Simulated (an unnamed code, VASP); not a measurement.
One calculation of Si, two programs

```xyz
10
Lattice="3.8319 0.0000 0.0000 -1.9160 3.3185 0.0000 0.0000 0.0000 28.4839" Properties=species:S:1:pos:R:3 pbc="T T T"
Si    0.0000    2.2124    7.5000
Si    1.9160    1.1062    8.3002
Si    1.9160    1.1062   10.6709
Si    0.0000    2.2124   11.4711
Si    0.0000    2.2124   13.8418
Si    1.9160    1.1062   14.6420
Si    1.9160    1.1062   17.0127
Si    0.0000    2.2124   17.8130
Si    0.0000    2.2124   20.1836
Si    1.9160    1.1062   20.9839
```

Alike in both runs: task single point; functional r2SCAN; k mesh 1 × 1 × 1; occupations gaussian, width 0.05 eV; no spin polarisation.

```csv
,VASP,unnamed code
version,VASP 6.6.1,unnamed code
potentials or method,"VASP PAW PBE potentials, release 64 (Si)","scalar-relativistic, plane waves, PAW"
plane-wave cutoff (eV),500,500
valence electrons in the cell,40,40
```

```csv
,VASP,unnamed code,unnamed code less VASP
gap on the k mesh at the Fermi level (eV),0.53,0.54,+0.011
least direct gap on the mesh (eV),0.53,0.54,+0.011
rms of the force components (eV/Å),1.074,1.066,-0.0080
```

VASP's potentials were made for PBE, not for r2SCAN. Atom by atom the forces differ by 0.010 eV/Å (rms over components). With one functional, cell and mesh, what is left measures potentials, basis and numerics.

Cost of the runs:

- unnamed code: 27 s of wall time on 1 thread of an AMD EPYC (Zen 3), started by `dft run input.yaml --threads 1 --pin off --max-ram 2560MiB --backend cpu --events-out ev --progress --plain --runs-dir out`.

Each run was timed once on a host shared with other jobs, which can slow it. A time includes anything else that the run computed. The unnamed code was a development build.
